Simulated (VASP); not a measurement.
# Al31SiAs32 (a cell with a defect) in VASP: single point with PBEsol

Aim: the single point of Al31SiAs32 (a cell with a defect) with PBEsol.

All numbers are computed with VASP 6.6.1; they aren't measurements. Logs are shortened: lines on timing, memory, paths and dates and some standing lists are left out, and cuts for length are marked.

### Step 1. The cell of the first run

The cell holds a defect, 64 atoms: a = 11.348 Å, b = 11.348 Å, c = 11.348 Å, α = 90.00°, β = 90.00°, γ = 90.00°.

### Step 2. Single point, PBEsol

The input, INCAR:

```
ALGO = Normal
EDIFF = 1E-6
ENCUT = 400
GGA = PS
GGA_COMPAT = False
ISIF = 2
ISMEAR = -1
ISYM = 0
LASPH = True
LCHARG = True
LELF = True
LREAL = Auto
LVHAR = True
LWAVE = False
NBANDS = 166
NELECT = 258.0
NELM = 120
PREC = Accurate
SIGMA = 0.05
```

The input, KPOINTS:

```
Automatic mesh
0
Gamma
  1 1 1
  0.25 0.25 0.25
```

The input, POSCAR:

```
Al31SiAs32
1.0
   11.3481970000      0.0000000000      0.0000000000
    0.0000000000     11.3481970000      0.0000000000
    0.0000000000      0.0000000000     11.3481970000
Al Si As
31 1 32
Direct
    0.0014010000      0.0011240000      0.0011580000
    0.9965010000      0.9960090000      0.4985310000
    0.9963870000      0.4983370000      0.9961620000
    0.0028990000      0.5017340000      0.5018740000
    0.4987060000      0.9960980000      0.9960890000
    0.5019740000      0.0023460000      0.5018020000
    0.5019970000      0.5015770000      0.0026180000
    0.2523150000      0.2520660000      0.0007080000
    0.2515180000      0.2510940000      0.5026110000
    0.2495330000      0.7509030000      0.0005100000
    0.2512850000      0.7551150000      0.5005220000
    0.7510460000      0.2491020000      0.0006030000
    0.7554530000      0.2510070000      0.5004280000
    0.7504690000      0.7500180000      0.9984680000
    0.7452190000      0.7449500000      0.4977300000
    0.2524610000      0.0004220000      0.2522240000
    0.2493540000      0.0005230000      0.7509350000
    0.2511640000      0.5025960000      0.2512080000
    0.2514390000      0.5002520000      0.7553500000
    0.7512310000      0.0003960000      0.2492730000
    0.7504080000      0.9982510000      0.7502050000
    0.7553610000      0.5003760000      0.2511840000
    0.7454200000      0.4975800000      0.7452280000
    0.0006630000      0.2521260000      0.2522860000
    0.0005770000      0.2491340000      0.7510590000
    0.0006340000      0.7508740000      0.2492860000
    0.9986390000      0.7502070000      0.7502340000
    0.5027770000      0.2512360000      0.2512170000
    0.5006530000      0.2508510000      0.7552650000
    0.5006000000      0.7551710000      0.2510440000
    0.4980560000      0.7449020000      0.7450180000
    0.4851810000      0.4853330000      0.4852070000
    0.1270080000      0.1267150000      0.1269540000
    0.1235130000      0.1233130000      0.6239810000
    0.1234910000      0.6239780000      0.1232930000
    0.1287730000      0.6269990000      0.6273040000
    0.6241150000      0.1232490000      0.1234630000
    0.6274140000      0.1283300000      0.6271960000
    0.6273210000      0.6270850000      0.1285320000
    0.6128890000      0.6122360000      0.6125040000
    0.3769870000      0.3768560000      0.1275840000
    0.3752850000      0.3747350000      0.6336440000
    0.3751050000      0.8757250000      0.1249450000
    0.3763180000      0.8778240000      0.6265000000
    0.8758910000      0.3747250000      0.1250320000
    0.8781560000      0.3760390000      0.6263990000
    0.8755620000      0.8752540000      0.1241260000
    0.8712320000      0.8709180000      0.6243070000
    0.3772210000      0.1274180000      0.3769020000
    0.3749520000      0.1249060000      0.8757940000
    0.3749450000      0.6336300000      0.3747330000
    0.3764870000      0.6262940000      0.8779940000
    0.8760240000      0.1248650000      0.3749180000
    0.8754340000      0.1240790000      0.8753760000
    0.8781000000      0.6262430000      0.3762260000
    0.8713590000      0.6242500000      0.8710430000
    0.1277770000      0.3767700000      0.3770150000
    0.1252050000      0.3746930000      0.8757740000
    0.1252420000      0.8756190000      0.3747710000
    0.1243670000      0.8752690000      0.8753720000
    0.6336610000      0.3749490000      0.3751790000
    0.6266080000      0.3759250000      0.8779070000
    0.6266210000      0.8778330000      0.3760900000
    0.6245830000      0.8708070000      0.8710670000
```

Potentials or basis: VASP PAW PBE potentials, release 64 (Al, Si, As).

Run with:

```sh
cat potpaw_PBE.64/Al/POTCAR potpaw_PBE.64/Si/POTCAR potpaw_PBE.64/As/POTCAR > POTCAR
mpirun -np 1 vasp_std > vasp.out
```

OUTCAR:

```text
EDIFF = 1E-6
   ENCUT = 400
   GGA = PS
   ISIF = 2
   ISMEAR = -1
   ISYM = 0
   LASPH = True
   LREAL = Auto
   NELECT = 258.0
   NELM = 120
   PREC = Accurate

 ion  position               nearest neighbor table
   1  0.001  0.001  0.001-  60 2.45  47 2.45  54 2.46  33 2.47
   2  0.997  0.996  0.499-  59 2.44  53 2.44  48 2.46  34 2.49
   3  0.996  0.498  0.996-  58 2.44  45 2.44  56 2.46  35 2.49
   4  0.003  0.502  0.502-  57 2.45  55 2.46  46 2.46  36 2.47
   5  0.499  0.996  0.996-  43 2.44  50 2.44  64 2.46  37 2.49
   6  0.502  0.002  0.502-  49 2.46  63 2.46  44 2.46  38 2.47
[... 56 lines left out ...]
  63  0.627  0.878  0.376-  15 2.45  30 2.45  20 2.45   6 2.46
  64  0.625  0.871  0.871-  14 2.45  21 2.45   5 2.46  31 2.48

IMPORTANT INFORMATION: All symmetrisations will be switched off!
NOSYMM: (Re-)initialisation of all symmetry stuff for point group C_1.

----------------------------------------------------------------------------------------

                                     Primitive cell

  volume of cell :    1461.4387

  direct lattice vectors                    reciprocal lattice vectors
    11.348197000  0.000000000  0.000000000     0.088119725  0.000000000  0.000000000
     0.000000000 11.348197000  0.000000000     0.000000000  0.088119725  0.000000000
     0.000000000  0.000000000 11.348197000     0.000000000  0.000000000  0.088119725

  length of vectors
    11.348197000 11.348197000 11.348197000     0.088119725  0.088119725  0.088119725

  position of ions in fractional coordinates (direct lattice)
     0.001401000  0.001124000  0.001158000
     0.996501000  0.996009000  0.498531000
     0.996387000  0.498337000  0.996162000
     0.002899000  0.501734000  0.501874000
     0.498706000  0.996098000  0.996089000
     0.501974000  0.002346000  0.501802000
[... 56 lines left out ...]
     0.626621000  0.877833000  0.376090000
     0.624583000  0.870807000  0.871067000

  ion indices of the primitive-cell ions
   primitive index   ion index
                 1           1
                 2           2
                 3           3
                 4           4
                 5           5
                 6           6
[... 56 lines left out ...]
                63          63
                64          64

----------------------------------------------------------------------------------------

 KPOINTS: Automatic mesh

Automatic generation of k-mesh.
 Grid dimensions read from file:
 generate k-points for:    1    1    1

 Generating k-lattice:

  Cartesian coordinates                     Fractional coordinates (reciprocal lattice)
     0.088119725  0.000000000  0.000000000     1.000000000  0.000000000  0.000000000
     0.000000000  0.088119725  0.000000000     0.000000000  1.000000000  0.000000000
     0.000000000  0.000000000  0.088119725     0.000000000  0.000000000  1.000000000

  Length of vectors
     0.088119725  0.088119725  0.088119725

  Shift w.r.t. Gamma in fractional coordinates (k-lattice)
     0.250000000  0.250000000  0.250000000

 Subroutine IBZKPT returns following result:
 ===========================================

 Found      4 irreducible k-points:

 Following reciprocal coordinates:
            Coordinates               Weight
  0.250000  0.250000  0.250000      2.000000
 -0.250000  0.250000  0.250000      2.000000
 -0.250000 -0.250000  0.250000      2.000000
  0.250000 -0.250000  0.250000      2.000000
   k-points           NKPTS =      4   k-points in BZ     NKDIM =      4   number of bands    NBANDS=    166
   number of dos      NEDOS =    301   number of ions     NIONS =     64
   total plane-waves  NPLWV = 512000
   dimension x,y,z NGX =    80 NGY =   80 NGZ =   80
   dimension x,y,z NGXF=   160 NGYF=  160 NGZF=  160
   ions per type =              31   1  32
   NGX,Y,Z   is equivalent  to a cutoff of  11.72, 11.72, 11.72 a.u.
   NGXF,Y,Z  is equivalent  to a cutoff of  23.44, 23.44, 23.44 a.u.
 SYSTEM =  unknown system
   PREC   = accura    normal or accurate (medium, high low for compatibility)
   ISTART =      0    job   : 0-new  1-cont  2-samecut
   ICHARG =      2    charge: 1-file 2-atom 10-const
   ISPIN  =      1    spin polarized calculation?
   LNONCOLLINEAR =      F non collinear calculations
   LSORBIT =      F    spin-orbit coupling
   LASPH  =      T    aspherical Exc in radial PAW
   ENCUT  =  400.0 eV  29.40 Ry    5.42 a.u.  18.51 18.51 18.51*2*pi/ulx,y,z
   NELM   =    120;   NELMIN=  2; NELMDL= -5     # of ELM steps
   EDIFF  = 0.1E-05   stopping-criterion for ELM
   LREAL  =      T    real-space projection
   EDIFFG = 0.1E-04   stopping-criterion for IOM
   NSW    =      0    number of steps for IOM
   IBRION =     -1    ionic relax: 0-MD 1-quasi-New 2-CG
   NFREE  =      0    steps in history (QN), initial steepest desc. (CG)
   ISIF   =      2    stress and relaxation
   ISYM   =      0    0-nonsym 1-usesym 2-fastsym
   POTIM  = 0.5000    time-step for ionic-motion
   TEBEG  =    0.0;   TEEND  =   0.0 temperature during run
   PSTRESS=    0.0 pullay stress
   NELECT =     258.0000    total number of electrons
   NUPDOWN=      -1.0000    fix difference up-down
   EMIN   =  10.00;   EMAX   =-10.00  energy-range for DOS
   EFERMI =   0.00;   METHOD = LEGACY
   ISMEAR =    -1;   SIGMA  =   0.05  broadening in eV -4-tet -1-fermi 0-gaus
   EFERMI_NEDOS =   21; number of points for ismear=-14 and -15
   IALGO  =     38    algorithm
   IMIX   =      4    mixing-type and parameters
     AMIX     =   0.40;   BMIX     =  1.00
     AMIX_MAG =   1.60;   BMIX_MAG =  1.00
  volume/ion in A,a.u.               =      22.83       154.10
  Fermi-wavevector in a.u.,A,eV,Ry     =   0.918377  1.735482 11.475386  0.843417
  Thomas-Fermi vector in A             =   2.043452
   LORBIT       =      0    0 simple, 1 ext, 2 COOP (PROOUT), +10 PAW based schemes
   GGA     = PS    functional components
   LHFCALC =     F    Hartree Fock is set to
   AEXX    =    0.0000 exact exchange contribution
   IVDW    =     0    specifies the selected vdW correction
   LEPSILON=     F    determine dielectric tensor
   LRPA    =     F    only Hartree local field effects (RPA)
 non-spin polarized calculation
  energy-cutoff  :      400.00
  volume of cell :     1461.44
 maximum number of plane-waves:     26559
 NGX is ok and might be reduce to    80
   NGX = 37   NGY = 37   NGZ = 37

 number of electron     257.9999996 magnetization

 Free energy of the ion-electron system (eV)
  ---------------------------------------------------
  ext. energy  EPLUGINS =         0.00000000
  ---------------------------------------------------
  free energy    TOTEN  =      -316.42960273 eV

  energy without entropy =     -316.32054832  energy(sigma->0) =     -316.37507553

 E-fermi :   5.3510     XC(G=0):  -9.1997

 val. band max:        5.3099328004   @ k =   0.2500  -0.2500   0.2500
 cond. band min:       5.4073970250   @ k =  -0.2500   0.2500   0.2500
 fundamental gap:      0.0974642246
 Fermi energy:         5.3509814341

 k-point     1 :       0.2500    0.2500    0.2500
  band No.  band energies     occupation
      1      -8.0546      2.00000
      2      -7.7102      2.00000
      3      -7.5943      2.00000
      4      -7.5935      2.00000
      5      -7.3250      2.00000
      6      -7.2626      2.00000
[... 133 lines left out ...]
    140       6.4595      0.00000
    141       6.5596      0.00000

 k-point     2 :      -0.2500    0.2500    0.2500
  band No.  band energies     occupation
      1      -8.0522      2.00000
      2      -7.7305      2.00000
      3      -7.5947      2.00000
      4      -7.5706      2.00000
      5      -7.3368      2.00000
      6      -7.2612      2.00000
[... 133 lines left out ...]
    140       6.4833      0.00000
    141       6.5455      0.00000

 k-point     3 :      -0.2500   -0.2500    0.2500
  band No.  band energies     occupation
      1      -8.0522      2.00000
      2      -7.7310      2.00000
      3      -7.5943      2.00000
      4      -7.5704      2.00000
      5      -7.3370      2.00000
      6      -7.2608      2.00000
[... 133 lines left out ...]
    140       6.4835      0.00000
    141       6.5452      0.00000

 k-point     4 :       0.2500   -0.2500    0.2500
  band No.  band energies     occupation
      1      -8.0521      2.00000
      2      -7.7313      2.00000
      3      -7.5941      2.00000
      4      -7.5703      2.00000
      5      -7.3371      2.00000
      6      -7.2607      2.00000
[... 133 lines left out ...]
    140       6.4833      0.00000
    141       6.5450      0.00000
 [bands above 141 left out]

------------------------ aborting loop because EDIFF is reached ----------------------------------------

  FORCE on cell =-STRESS in cart. coord.  units (eV):
  Direction    XX          YY          ZZ          XY          YZ          ZX
  --------------------------------------------------------------------------------------
  -------------------------------------------------------------------------------------
  Total        8.9249032      8.9623827      8.9462829     -2.9513166     -3.0127871     -2.9287097
  in kB        9.7843842      9.8254731      9.8078228     -3.2355326     -3.3029229     -3.2107487
  external PRESSURE =       9.8058934 kB  Pullay stress =       0.0000000 kB

 VOLUME and BASIS-vectors are now :
 -----------------------------------------------------------------------------
  energy-cutoff  :      400.00
  volume of cell :     1461.44
      direct lattice vectors                 reciprocal lattice vectors
    11.348197000  0.000000000  0.000000000     0.088119725  0.000000000  0.000000000
     0.000000000 11.348197000  0.000000000     0.000000000  0.088119725  0.000000000
     0.000000000  0.000000000 11.348197000     0.000000000  0.000000000  0.088119725

 POSITION                                       TOTAL-FORCE (eV/Angst)
 -----------------------------------------------------------------------------------
      0.01590      0.01276      0.01314         0.021986      0.025647      0.025863
     11.30849     11.30291      5.65743         0.068676      0.074242      0.130992
     11.30720      5.65523     11.30464         0.072518      0.134349      0.077410
      0.03290      5.69378      5.69537         0.014994      0.019287      0.022950
      5.65941     11.30392     11.30381         0.137711      0.073132      0.074383
      5.69650      0.02662      5.69455         0.027147      0.028427      0.026353
[... 56 lines left out ...]
      7.11102      9.96182      4.26794        -0.044878     -0.016443     -0.005894
      7.08789      9.88209      9.88504        -0.048465     -0.014662     -0.026160
 -----------------------------------------------------------------------------------
    total drift:                               -0.030308     -0.007368     -0.015551

  FREE ENERGIE OF THE ION-ELECTRON SYSTEM (eV)
  ---------------------------------------------------
  free  energy   TOTEN  =      -316.4296027325 eV

  energy  without entropy=     -316.3205483225  energy(sigma->0) =     -316.37507553
```

It took 38 min on 1 thread of Intel Xeon 8259CL, shared host; peak memory 1.2 GiB.

What came out:

| Quantity | Value |
| --- | --- |
| Free energy | -316.4296 eV |
| Largest force | 0.387 eV/Å |

Forces on the atoms (eV/Å):
```
Al   0.022  0.026  0.026
Al   0.069  0.074  0.131
Al   0.073  0.134  0.077
Al   0.015  0.019  0.023
Al   0.138  0.073  0.074
Al   0.027  0.028  0.026
Al   0.027  0.025  0.021
Al  -0.017 -0.019  0.083
Al  -0.011 -0.016  0.016
Al  -0.020 -0.010  0.021
Al  -0.072  0.000  0.190
Al  -0.003 -0.020  0.023
Al  -0.006 -0.070  0.195
Al  -0.009 -0.007  0.060
Al   0.012  0.009  0.074
Al  -0.017  0.093 -0.019
Al  -0.016  0.017 -0.005
Al  -0.006  0.008 -0.016
Al  -0.068  0.191 -0.005
Al  -0.008  0.027 -0.021
Al  -0.008  0.060 -0.005
Al  -0.005  0.183 -0.068
Al   0.005  0.071  0.003
Al   0.095 -0.018 -0.020
Al   0.030 -0.019 -0.013
Al   0.022 -0.011 -0.020
Al   0.064 -0.014 -0.012
Al   0.017 -0.012 -0.007
Al   0.194 -0.069 -0.003
Al   0.194  0.000 -0.068
Al   0.074  0.005  0.007
Si   0.232  0.214  0.224
As  -0.011 -0.011 -0.006
As  -0.026 -0.020 -0.035
As  -0.027 -0.037 -0.024
As  -0.016 -0.019 -0.024
As  -0.033 -0.027 -0.029
As  -0.030 -0.017 -0.033
As  -0.025 -0.031 -0.019
As  -0.022  0.000 -0.006
As  -0.006 -0.004 -0.016
As  -0.028 -0.017 -0.305
As  -0.075 -0.019 -0.008
As  -0.009 -0.015 -0.044
As  -0.020 -0.069 -0.008
As  -0.015 -0.010 -0.042
As  -0.007 -0.006 -0.010
As  -0.021 -0.021 -0.056
As  -0.011 -0.019 -0.005
As  -0.070 -0.008 -0.016
As  -0.019 -0.302 -0.014
As  -0.017 -0.041 -0.017
As  -0.026 -0.012 -0.071
As  -0.002 -0.018 -0.002
As  -0.008 -0.038 -0.015
As  -0.027 -0.055 -0.018
As  -0.022 -0.003 -0.012
As  -0.009 -0.076 -0.017
As  -0.008 -0.018 -0.062
As  -0.010 -0.006 -0.008
As  -0.303 -0.024 -0.032
As  -0.046 -0.002 -0.008
As  -0.045 -0.016 -0.006
As  -0.048 -0.015 -0.026
```

Levels at points of the mesh, in eV from the Fermi level:
```
           k point  band 127  band 128  band 129  band 130  band 131  band 132
(0.25, 0.25, 0.25)     -1.80     -1.80     -0.25      0.15      0.15      0.33
```

Caveat: the cell carries a net charge on a neutralising background, which shifts energy and pressure; the cell is charged against a uniform background, so pressure and absolute levels hang on convention; the PAW data sets were made with another functional, which shifts forces and pressure a little.
